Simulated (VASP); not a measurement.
# Ta in VASP: notebook

Runs on Ta. Level: PBE. Tasks: single point.

Everything below comes from runs of VASP 6.6.1. Logs are shortened: lines on timing, memory, paths and dates and some standing lists are left out, and cuts for length are marked.

### Step 1. The cell of the first run

The cell holds a wire or tube with vacuum around it, 1 atom: a = 9.000 Å, b = 9.300 Å, c = 2.423 Å, α = 90.00°, β = 90.00°, γ = 90.00°.

### Step 2. Single point, PBE, collinear spin

Input file INCAR:

```
SYSTEM = Ta
  ALGO = Normal
  EDIFF = 1E-6
  ENCUT = 520
  GGA = PE
  ISIF = 2
  ISMEAR = 0
  ISPIN = 2
  LASPH = .TRUE.
  LCHARG = .FALSE.
  LMAXMIX = 4
  LORBIT = 11
  LREAL = .FALSE.
  LWAVE = .FALSE.
  MAGMOM = 1.5
  NBANDS = 16
  NELM = 150
  PREC = Accurate
  SIGMA = 0.05
```

Input file KPOINTS:

```
k-points
0
G
  1 1 25
  0 0 0
```

Input file POSCAR:

```
Ta
1.0
    9.0000000000      0.0000000000      0.0000000000
    0.0000000000      9.3000000000      0.0000000000
    0.0000000000      0.0000000000      2.4227909997
Ta
1
Direct
    0.5000000000      0.5000000000      0.0000000000
```

Potentials or basis: VASP PAW PBE potentials, release 64 (Ta_pv).

Run with:

```sh
$ cat potpaw_PBE.64/Ta_pv/POTCAR > POTCAR
$ mpirun -np 1 vasp_std > vasp.out
```

OUTCAR:

```text
SYSTEM = Ta
   EDIFF = 1E-6
   ENCUT = 520
   GGA = PE
   ISIF = 2
   ISMEAR = 0
   ISPIN = 2
   LASPH = .TRUE.
   LORBIT = 11
   LREAL = .FALSE.
   NELM = 150
   PREC = Accurate

 ion  position               nearest neighbor table
   1  0.500  0.500  0.000-

  LATTYP: Found a simple orthorhombic cell.
 ALAT       =     2.4227909997
 B/A-ratio  =     3.7147240522
 C/A-ratio  =     3.8385481873

  Lattice vectors:

 A1 = (   0.0000000000,   0.0000000000,   2.4227909997)
 A2 = (   9.0000000000,   0.0000000000,   0.0000000000)
 A3 = (   0.0000000000,   9.3000000000,   0.0000000000)

Analysis of symmetry for initial positions (statically):
=====================================================================
 Subroutine PRICEL returns:
 Original cell was already a primitive cell.

 Routine SETGRP: Setting up the symmetry group for a
 simple orthorhombic supercell.

 Subroutine GETGRP returns: Found  8 space group operations
 (whereof  8 operations were pure point group operations)
 out of a pool of  8 trial point group operations.

The static configuration has the point symmetry D_2h.

Analysis of symmetry for dynamics (positions and initial velocities):
=====================================================================
 Subroutine PRICEL returns:
 Original cell was already a primitive cell.

 Routine SETGRP: Setting up the symmetry group for a
 simple orthorhombic supercell.

 Subroutine GETGRP returns: Found  8 space group operations
 (whereof  8 operations were pure point group operations)
 out of a pool of  8 trial point group operations.

The dynamic configuration has the point symmetry D_2h.

Analysis of structural, dynamic, and magnetic symmetry:
=====================================================================
 Subroutine PRICEL returns:
 Original cell was already a primitive cell.

 Routine SETGRP: Setting up the symmetry group for a
 simple orthorhombic supercell.

 Subroutine GETGRP returns: Found  8 space group operations
 (whereof  8 operations were pure point group operations)
 out of a pool of  8 trial point group operations.

The overall configuration has the point symmetry D_2h.

 Subroutine INISYM returns: Found  8 space group operations
 (whereof  8 operations are pure point group operations),
 and found     1 'primitive' translations

----------------------------------------------------------------------------------------

                                     Primitive cell

  volume of cell :     202.7876

  direct lattice vectors                    reciprocal lattice vectors
     9.000000000  0.000000000  0.000000000     0.111111111  0.000000000  0.000000000
     0.000000000  9.300000000  0.000000000     0.000000000  0.107526882  0.000000000
     0.000000000  0.000000000  2.422791000     0.000000000  0.000000000  0.412747117

  length of vectors
     9.000000000  9.300000000  2.422791000     0.111111111  0.107526882  0.412747117

  position of ions in fractional coordinates (direct lattice)
     0.500000000  0.500000000  0.000000000

  ion indices of the primitive-cell ions
   primitive index   ion index
                 1           1

----------------------------------------------------------------------------------------

 KPOINTS: k-points

Automatic generation of k-mesh.
 Grid dimensions read from file:
 generate k-points for:    1    1   25

 Generating k-lattice:

  Cartesian coordinates                     Fractional coordinates (reciprocal lattice)
     0.111111111  0.000000000  0.000000000     1.000000000  0.000000000  0.000000000
     0.000000000  0.107526882  0.000000000     0.000000000  1.000000000  0.000000000
     0.000000000  0.000000000  0.016509885     0.000000000  0.000000000  0.040000000

  Length of vectors
     0.111111111  0.107526882  0.016509885

  Shift w.r.t. Gamma in fractional coordinates (k-lattice)
     0.000000000  0.000000000  0.000000000

 Subroutine IBZKPT returns following result:
 ===========================================

 Found     13 irreducible k-points:

 Following reciprocal coordinates:
            Coordinates               Weight
  0.000000  0.000000  0.000000      1.000000
  0.000000  0.000000  0.040000      2.000000
  0.000000  0.000000  0.080000      2.000000
  0.000000  0.000000  0.120000      2.000000
  0.000000  0.000000  0.160000      2.000000
  0.000000  0.000000  0.200000      2.000000
  0.000000  0.000000  0.240000      2.000000
  0.000000  0.000000  0.280000      2.000000
  0.000000  0.000000  0.320000      2.000000
  0.000000  0.000000  0.360000      2.000000
  0.000000  0.000000  0.400000      2.000000
  0.000000  0.000000  0.440000      2.000000
  0.000000  0.000000  0.480000      2.000000
   k-points           NKPTS =     13   k-points in BZ     NKDIM =     13   number of bands    NBANDS=     16
   number of dos      NEDOS =    301   number of ions     NIONS =      1
   total plane-waves  NPLWV =  88200
   dimension x,y,z NGX =    70 NGY =   70 NGZ =   18
   dimension x,y,z NGXF=   140 NGYF=  140 NGZF=   36
   ions per type =               1
   NGX,Y,Z   is equivalent  to a cutoff of  12.93, 12.51, 12.35 a.u.
   NGXF,Y,Z  is equivalent  to a cutoff of  25.86, 25.03, 24.70 a.u.
 SYSTEM =  Ta
   PREC   = accura    normal or accurate (medium, high low for compatibility)
   ISTART =      0    job   : 0-new  1-cont  2-samecut
   ICHARG =      2    charge: 1-file 2-atom 10-const
   ISPIN  =      2    spin polarized calculation?
   LNONCOLLINEAR =      F non collinear calculations
   LSORBIT =      F    spin-orbit coupling
   LASPH  =      T    aspherical Exc in radial PAW
   ENCUT  =  520.0 eV  38.22 Ry    6.18 a.u.  16.73 17.29  4.50*2*pi/ulx,y,z
   NELM   =    150;   NELMIN=  2; NELMDL= -5     # of ELM steps
   EDIFF  = 0.1E-05   stopping-criterion for ELM
   LREAL  =      F    real-space projection
   EDIFFG = 0.1E-04   stopping-criterion for IOM
   NSW    =      0    number of steps for IOM
   IBRION =     -1    ionic relax: 0-MD 1-quasi-New 2-CG
   NFREE  =      0    steps in history (QN), initial steepest desc. (CG)
   ISIF   =      2    stress and relaxation
   ISYM   =      2    0-nonsym 1-usesym 2-fastsym
   POTIM  = 0.5000    time-step for ionic-motion
   TEBEG  =    0.0;   TEEND  =   0.0 temperature during run
   PSTRESS=    0.0 pullay stress
   NELECT =      11.0000    total number of electrons
   NUPDOWN=      -1.0000    fix difference up-down
   EMIN   =  10.00;   EMAX   =-10.00  energy-range for DOS
   EFERMI =   0.00;   METHOD = LEGACY
   ISMEAR =     0;   SIGMA  =   0.05  broadening in eV -4-tet -1-fermi 0-gaus
   EFERMI_NEDOS =   21; number of points for ismear=-14 and -15
   IALGO  =     38    algorithm
   IMIX   =      4    mixing-type and parameters
     AMIX     =   0.40;   BMIX     =  1.00
     AMIX_MAG =   1.60;   BMIX_MAG =  1.00
  volume/ion in A,a.u.               =     202.79      1368.48
  Fermi-wavevector in a.u.,A,eV,Ry     =   0.619715  1.171091  5.225270  0.384047
  Thomas-Fermi vector in A             =   1.678610
   LORBIT       =     11    0 simple, 1 ext, 2 COOP (PROOUT), +10 PAW based schemes
   GGA     = PE    functional components
   LHFCALC =     F    Hartree Fock is set to
   AEXX    =    0.0000 exact exchange contribution
   IVDW    =     0    specifies the selected vdW correction
   LEPSILON=     F    determine dielectric tensor
   LRPA    =     F    only Hartree local field effects (RPA)
 spin polarized calculation
 Gauss-broadening in eV      SIGMA  =   0.05
  energy-cutoff  :      520.00
  volume of cell :      202.79
 maximum number of plane-waves:      5519
 NGX is ok and might be reduce to    70

 number of electron      11.0000000 magnetization       1.1599915

 Free energy of the ion-electron system (eV)
  ---------------------------------------------------
  ext. energy  EPLUGINS =         0.00000000
  ---------------------------------------------------
  free energy    TOTEN  =        -6.65377449 eV

  energy without entropy =       -6.65169559  energy(sigma->0) =       -6.65273504

 E-fermi :  -2.9869     XC(G=0):  -2.7909

 val. band max:       -3.0094779001   @ k =   0.0000   0.0000   0.2000
 cond. band min:      -2.8899955457   @ k =   0.0000   0.0000   0.3600
 fundamental gap:      0.1194823544
 Fermi energy:        -2.9869217228

 spin component 1

 k-point     1 :       0.0000    0.0000    0.0000
  band No.  band energies     occupation
      1     -38.1082      1.00000
      2     -38.1075      1.00000
      3     -35.8450      1.00000
      4      -7.4832      1.00000
      5      -4.9996      1.00000
      6      -3.6821      1.00000
[... 8 lines left out ...]
     15       2.7111      0.00000
     16       3.0348      0.00000
[... 210 lines left out ...]
 k-point    13 :       0.0000    0.0000    0.4800
  band No.  band energies     occupation
      1     -38.8477      1.00000
      2     -37.7210      1.00000
      3     -37.7203      1.00000
      4      -5.4645      1.00000
      5      -5.4638      1.00000
      6      -1.5040      0.00000
[... 8 lines left out ...]
     15       6.9987      0.00000
     16       7.0466      0.00000
 Fermi energy:        -2.9869217228

 spin component 2

 k-point     1 :       0.0000    0.0000    0.0000
  band No.  band energies     occupation
      1     -37.5527      1.00000
      2     -37.5526      1.00000
      3     -35.6192      1.00000
      4      -7.1212      1.00000
      5      -4.3021      1.00000
      6      -2.8512      0.00006
[... 8 lines left out ...]
     15       3.2037      0.00000
     16       3.2038      0.00000
[... 210 lines left out ...]
 k-point    13 :       0.0000    0.0000    0.4800
  band No.  band energies     occupation
      1     -38.6172      1.00000
      2     -37.1635      1.00000
      3     -37.1633      1.00000
      4      -5.0008      1.00000
      5      -5.0005      1.00000
      6      -0.5710      0.00000
[... 8 lines left out ...]
     15       7.2022      0.00000
     16       7.2588      0.00000

------------------------ aborting loop because EDIFF is reached ----------------------------------------

  FORCE on cell =-STRESS in cart. coord.  units (eV):
  Direction    XX          YY          ZZ          XY          YZ          ZX
  --------------------------------------------------------------------------------------
  -------------------------------------------------------------------------------------
  Total       -0.0579101     -0.0433155      0.0841557      0.0000000      0.0000000      0.0000000
  in kB       -0.4575341     -0.3422252      0.6648942      0.0000000      0.0000000      0.0000000
  external PRESSURE =      -0.0449551 kB  Pullay stress =       0.0000000 kB

 VOLUME and BASIS-vectors are now :
 -----------------------------------------------------------------------------
  energy-cutoff  :      520.00
  volume of cell :      202.79
      direct lattice vectors                 reciprocal lattice vectors
     9.000000000  0.000000000  0.000000000     0.111111111  0.000000000  0.000000000
     0.000000000  9.300000000  0.000000000     0.000000000  0.107526882  0.000000000
     0.000000000  0.000000000  2.422791000     0.000000000  0.000000000  0.412747117

 POSITION                                       TOTAL-FORCE (eV/Angst)
 -----------------------------------------------------------------------------------
      4.50000      4.65000      0.00000         0.000000      0.000000      0.000000
 -----------------------------------------------------------------------------------
    total drift:                                0.000000      0.000000      0.000000

  FREE ENERGIE OF THE ION-ELECTRON SYSTEM (eV)
  ---------------------------------------------------
  free  energy   TOTEN  =        -6.6537744909 eV

  energy  without entropy=       -6.6516955901  energy(sigma->0) =       -6.65273504

 total charge

# of ion       s       p       d       tot
------------------------------------------
    1        0.420   5.988   2.557   8.965

 magnetization (x)

# of ion       s       p       d       tot
------------------------------------------
    1        0.021   0.013   0.669   0.702
```

Run time: 59 s. Hardware: 1 thread of Intel Xeon 6975P-C (Granite Rapids), shared host; peak memory 0.37 GiB.

What came out:

```yaml
Free_energy: -6.6538 eV
Net_moment: 1.16 μB per cell
Site_moments: Ta +0.70 μB
Valence_electrons_inside_the_program's_atomic_spheres: Ta 8.96
```

Caveat: spin-orbit coupling is left out, which moves the levels of the heavy elements.

### Step 3. Single point, PBE, collinear spin

This run uses another cell than the first one.

Input file INCAR:

```
PREC = Accurate ; ENCUT = 520
EDIFF = 1E-6 ; ISMEAR = 0
SIGMA = 0.05 ; LREAL = F
LASPH = T ; NELM = 150
ALGO = Normal ; ISIF = 2
LWAVE = F ; LCHARG = F
ISPIN = 2 ; MAGMOM = 1.5
LORBIT = 11 ; LMAXMIX = 4
GGA = PE ; NBANDS = 16
```

Input file KPOINTS:

```
Automatic mesh
0
Gamma
  1 1 25
```

POSCAR, as its differences from that of step 2:

```diff
@@ -4,3 +4,3 @@
     0.0000000000      9.3000000000      0.0000000000
-    0.0000000000      0.0000000000      2.4227909997
+    0.0000000000      0.0000000000      2.5867405246
 Ta
```

Potentials or basis: VASP PAW PBE potentials, release 64 (Ta_pv).

Run with:

```sh
$ cat potpaw_PBE.64/Ta_pv/POTCAR > POTCAR
$ mpirun -np 1 vasp_std > vasp.out
```

OUTCAR:

```text
PREC = Accurate
   ENCUT = 520
   EDIFF = 1E-6
   ISMEAR = 0
   LREAL = F
   LASPH = T
   NELM = 150
   ISIF = 2
   ISPIN = 2
   LORBIT = 11
   GGA = PE

 ion  position               nearest neighbor table
   1  0.500  0.500  0.000-

  LATTYP: Found a simple orthorhombic cell.
 ALAT       =     2.5867405246
 B/A-ratio  =     3.4792820982
 C/A-ratio  =     3.5952581682

  Lattice vectors:

 A1 = (   0.0000000000,   0.0000000000,   2.5867405246)
 A2 = (   9.0000000000,   0.0000000000,   0.0000000000)
 A3 = (   0.0000000000,   9.3000000000,   0.0000000000)

Analysis of symmetry for initial positions (statically):
=====================================================================
 Subroutine PRICEL returns:
 Original cell was already a primitive cell.

 Routine SETGRP: Setting up the symmetry group for a
 simple orthorhombic supercell.

 Subroutine GETGRP returns: Found  8 space group operations
 (whereof  8 operations were pure point group operations)
 out of a pool of  8 trial point group operations.

The static configuration has the point symmetry D_2h.

[... 415 lines left out ...]
     16       6.2805      0.00000
 Fermi energy:        -3.1108134335

 spin component 2

 k-point     1 :       0.0000    0.0000    0.0000
  band No.  band energies     occupation
      1     -37.7529      1.00000
      2     -37.7528      1.00000
      3     -36.3639      1.00000
      4      -6.9780      1.00000
      5      -3.8748      1.00000
      6      -2.7167      0.00000
[... 224 lines left out ...]
      3     -37.5394      1.00000
      4      -4.5077      1.00000
      5      -4.5074      1.00000
      6      -1.1309      0.00000
[... 8 lines left out ...]
     15       6.4460      0.00000
     16       6.5383      0.00000

------------------------ aborting loop because EDIFF is reached ----------------------------------------

  FORCE on cell =-STRESS in cart. coord.  units (eV):
  Direction    XX          YY          ZZ          XY          YZ          ZX
  --------------------------------------------------------------------------------------
  -------------------------------------------------------------------------------------
  Total       -0.0587963     -0.0439858     -4.2629032      0.0000000      0.0000000      0.0000000
  in kB       -0.4350934     -0.3254951    -31.5455224      0.0000000      0.0000000      0.0000000
  external PRESSURE =     -10.7687037 kB  Pullay stress =       0.0000000 kB

 VOLUME and BASIS-vectors are now :
 -----------------------------------------------------------------------------
  energy-cutoff  :      520.00
  volume of cell :      216.51
      direct lattice vectors                 reciprocal lattice vectors
     9.000000000  0.000000000  0.000000000     0.111111111  0.000000000  0.000000000
     0.000000000  9.300000000  0.000000000     0.000000000  0.107526882  0.000000000
     0.000000000  0.000000000  2.586740525     0.000000000  0.000000000  0.386586900

 POSITION                                       TOTAL-FORCE (eV/Angst)
 -----------------------------------------------------------------------------------
      4.50000      4.65000      0.00000         0.000000      0.000000      0.000000
 -----------------------------------------------------------------------------------
    total drift:                                0.000000      0.000000      0.000000

  FREE ENERGIE OF THE ION-ELECTRON SYSTEM (eV)
  ---------------------------------------------------
  free  energy   TOTEN  =        -6.5054660192 eV

  energy  without entropy=       -6.5021671666  energy(sigma->0) =       -6.50381659

 total charge

# of ion       s       p       d       tot
------------------------------------------
    1        0.413   5.975   2.395   8.784

 magnetization (x)

# of ion       s       p       d       tot
------------------------------------------
    1        0.041   0.013   0.702   0.756
```

stdout:

```text
POSCAR found type information on POSCAR Ta
 POSCAR found :  1 types and       1 ions
 scaLAPACK will be used
 LDA part: xc-table for (Slater+PW92), standard interpolation
 POSCAR, INCAR and KPOINTS ok, starting setup
 FFT: planning ... GRIDC
 FFT: planning ... GRID_SOFT
 FFT: planning ... GRID
 WAVECAR not read
 entering main loop
```

It took 62 s on 1 thread of Intel Xeon 6975P-C (Granite Rapids), shared host; peak memory 0.39 GiB.

What came out:

```
Free energy                                           : -6.5055 eV
Net moment                                            : 1.28 μB per cell
Site moments                                          : Ta +0.76 μB
Valence electrons inside the program's atomic spheres : Ta 8.78
```

Caveat: spin-orbit coupling is left out, which moves the levels of the heavy elements.

### Step 4. Single point, PBE, collinear spin

Input file INCAR:

```
SYSTEM = Ta
ALGO = Normal
EDIFF = 1E-6
ENCUT = 520
GGA = PE
ISIF = 2
ISMEAR = 0
ISPIN = 2
LASPH = .True.
LCHARG = .False.
LMAXMIX = 4
LORBIT = 11
LREAL = .False.
LWAVE = .False.
MAGMOM = 1.5 1.5
NBANDS = 22
NELM = 150
PREC = Accurate
SIGMA = 0.05
```

Input file KPOINTS:

```
k-points
0
Gamma
  1 1 13
  0 0 0
```

Input file POSCAR:

```
Ta
1.0
    9.0000000000      0.0000000000      0.0000000000
    0.0000000000      9.3000000000      0.0000000000
    0.0000000000      0.0000000000      5.0069310770
Ta
2
Direct
    0.5000000000      0.5000000000      0.0173375254
    0.5000000000      0.5000000000      0.4476624746
```

Run with:

```sh
$ cat potpaw_PBE.64/Ta_pv/POTCAR > POTCAR
$ mpirun -np 1 vasp_std > vasp.out
```

Wall time 1.7 min (1 thread of Intel Xeon 6975P-C (Granite Rapids), shared host); peak memory 0.62 GiB.

The run converged. Its results:

```
Free energy                                           : -13.6062 eV
Largest force                                         : 0.257 eV/Å
Band gap on the k mesh                                : 0.36 eV (least direct gap 0.69 eV)
Net moment                                            : 2.00 μB per cell
Site moments                                          : Ta +0.63 μB
Valence electrons inside the program's atomic spheres : Ta 9.05
```

Forces in eV/Å, atoms in the order of the input:
```
Ta   0.000  0.000 -0.257
Ta   0.000  0.000  0.257
```

Levels at points of the mesh, in eV from the valence-band top:
Spin up:
```tsv
k point	band 9	band 10	band 11	band 12	band 13	band 14	band 15	band 16
(0.00, 0.00, 0.00)	-2.17	-1.80	-0.45	-0.44	1.36	1.38	1.73	1.93
```
Spin down:
```tsv
k point	band 7	band 8	band 9	band 10	band 11	band 12	band 13	band 14
(0.00, 0.00, 0.00)	-3.66	-1.83	-1.83	-1.18	0.36	0.38	1.78	1.81
```

Caveat: spin-orbit coupling is left out, which moves the levels of the heavy elements.

[end of part 1 of 2]

The gap in the log of VASP goes by the Fermi energy; the results here count the filled bands.